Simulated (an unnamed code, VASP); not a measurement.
# Two plane-wave programs on Hf3TiO8

```
CELL_PARAMETERS angstrom
3.55802 3.55802 0.00000
-3.55802 3.55802 0.00000
0.00000 0.00000 5.17186
ATOMIC_POSITIONS crystal
Ti 0.00000 0.50000 0.50000
Hf 0.50000 0.00000 0.50000
Hf 0.00000 0.00000 0.00000
Hf 0.50000 0.50000 0.00000
O 0.25000 0.25000 0.69721
O 0.75000 0.75000 0.69721
O 0.25000 0.75000 0.80279
O 0.75000 0.25000 0.80279
O 0.25000 0.75000 0.30279
O 0.75000 0.25000 0.30279
O 0.25000 0.25000 0.19721
O 0.75000 0.75000 0.19721
```

Alike in both runs: task single point; functional r2SCAN; k mesh 4 × 4 × 4; occupations gaussian, width 0.1 eV; no spin polarisation.

|  | VASP | unnamed code |
| --- | --- | --- |
| version | VASP 6.6.1 | unnamed code |
| potentials or method | VASP PAW PBE potentials, release 64 (Ti_sv, Hf_pv, O) | scalar-relativistic, plane waves, PAW |
| plane-wave cutoff (eV) | 660 | 500 |
| valence electrons in the cell | 90 | 138 |

```tsv
	VASP	unnamed code	unnamed code less VASP
gap on the k mesh at the Fermi level (eV)	2.64	2.62	-0.024
least direct gap on the mesh (eV)	2.85	2.82	-0.031
pressure (GPa)	-7.4	-4.6	+2.90
traceless stress, the component that is largest in VASP (GPa)	0.82	0.77	-0.048
rms of the force components (eV/Å)	0.503	0.575	+0.0718
```

VASP's potentials were made for PBE, not for r2SCAN. Atom by atom the forces differ by 0.081 eV/Å (rms over components). With one functional, cell and mesh, what is left measures potentials, basis and numerics. VASP's potentials hold 90 valence electrons a cell and the unnamed code's 138, so a difference there can come from the potentials and not from the codes.

Spin-orbit coupling is off throughout.

Run times:

- unnamed code: 4.1 s of wall time on 8 threads of an Intel Xeon 6975P-C (Granite Rapids), started by `dft run input.yaml --threads 8 --pin off --max-ram 20480MiB --backend cpu --events-out ev --progress --plain --runs-dir out`.

Each run was timed once on a shared host, so it is rough. A time includes anything else that the run computed. The unnamed code was a development build.
